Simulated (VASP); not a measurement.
Here is a VASP 6.6.1 calculation.

INCAR

```
SYSTEM = Al48H2O71
ALGO     = Normal         ! electronic algorithm
EDIFF    = 1E-7           ! SCF threshold, eV
EDIFFG   = -0.03          ! ionic threshold
ENCUT    = 520            ! plane-wave cutoff, eV
GGA      = PS             ! functional
GGA_COMPAT= .False.      
IBRION   = 2              ! ionic algorithm
ISIF     = 2              ! what is computed and relaxed
ISMEAR   = -1             ! smearing method
ISYM     = -1           
KPAR     = 1            
LASPH    = .True.         ! aspherical terms in the spheres
LCHARG   = .False.        ! write CHGCAR
LREAL    = Auto         
LWAVE    = .False.        ! write WAVECAR
NELM     = 120            ! most SCF steps
NELMIN   = 4            
NSW      = 100            ! ionic steps
PREC     = Accurate       ! precision mode
SIGMA    = 0.05           ! smearing width, eV
```

KPOINTS

```
explicit points
1
Reciprocal
  0.25000000   0.25000000   0.25000000 1
```

POSCAR

```
Al48H2O71
1.0
    9.5478620000      0.0000000000      0.0000000000
   -4.7739310000      8.2686910000      0.0000000000
    0.0000000000      0.0000000000     13.0135760000
Al O H
48 71 2
Direct
    0.3328520000      0.1677210000      0.1878800000
    0.3316640000      0.6651020000      0.1862060000
    0.8340920000      0.1683380000      0.1854620000
    0.8335260000      0.6653380000      0.1840960000
    0.1720110000      0.3348950000      0.0161960000
    0.1672590000      0.8331450000      0.0176830000
[... 113 lines left out ...]
    0.6841380000      0.5153200000      0.5821210000
    0.6713720000      0.3429540000      0.6647840000
```

Potentials or basis: VASP PAW PBE potentials, release 64 (Al, O, H).

Run with:

```sh
$ cat potpaw_PBE.64/Al/POTCAR potpaw_PBE.64/O/POTCAR potpaw_PBE.64/H/POTCAR > POTCAR
$ mpirun -np 8 vasp_std > vasp.out
```

Q: Estimate the band gap on the k mesh.

A: 4.23 eV.

Q: Estimate the energy gained by relaxing.

A: 32.6 meV/atom.

Step by step:
| step | energy change (eV) | largest force (eV/Å) | pressure (GPa) |
| --- | --- | --- | --- |
| 1 | 0.0000 | 2.9557 | 1.48 |
| 2 | -2.3072 | 1.5616 | 1.11 |
| 3 | -2.5195 | 1.3247 | 0.97 |
| 4 | -3.1061 | 1.0775 | 0.99 |
| 5 | -3.1162 | 1.0804 | 0.97 |
| 6 | -3.3519 | 0.8957 | 0.96 |
| 7 | -3.3555 | 0.8702 | 0.97 |
| 8 | -3.4835 | 0.6674 | 0.97 |
| 9 | -3.4930 | 0.5951 | 0.98 |
| 10 | -3.5947 | 0.6003 | 0.99 |
| 11 | -3.6036 | 0.6474 | 1.00 |
| 12 | -3.6931 | 0.5703 | 0.99 |
| 13 | -3.7040 | 0.5649 | 1.00 |
| 14 | -3.7842 | 0.5033 | 0.99 |
| 15 | -3.7952 | 0.4668 | 1.00 |
| 16 | -3.8645 | 0.3262 | 0.99 |
| 17 | -3.8689 | 0.3004 | 0.99 |
| 18 | -3.9079 | 0.1451 | 0.99 |
| 19 | -3.9105 | 0.1924 | 0.99 |
| 20 | -3.9298 | 0.0885 | 0.99 |
| 21 | -3.9299 | 0.0974 | 0.99 |
| 22 | -3.9384 | 0.0717 | 0.99 |
| 23 | -3.9385 | 0.0726 | 0.99 |
| 24 | -3.9421 | 0.0539 | 0.99 |
| 25 | -3.9421 | 0.0557 | 0.99 |
| 26 | -3.9442 | 0.0337 | 0.99 |
| 27 | -3.9442 | 0.0375 | 0.99 |
| 28 | -3.9453 | 0.0240 | 0.99 |

Caveat: the PAW data sets were made with another functional, which shifts forces and pressure a little.

Timing: the PBEsol relaxation behind this (121 atoms in its input) needed 67 min on 8 MPI ranks of AMD EPYC 7R43 (Zen 3). The host was shared with other jobs.
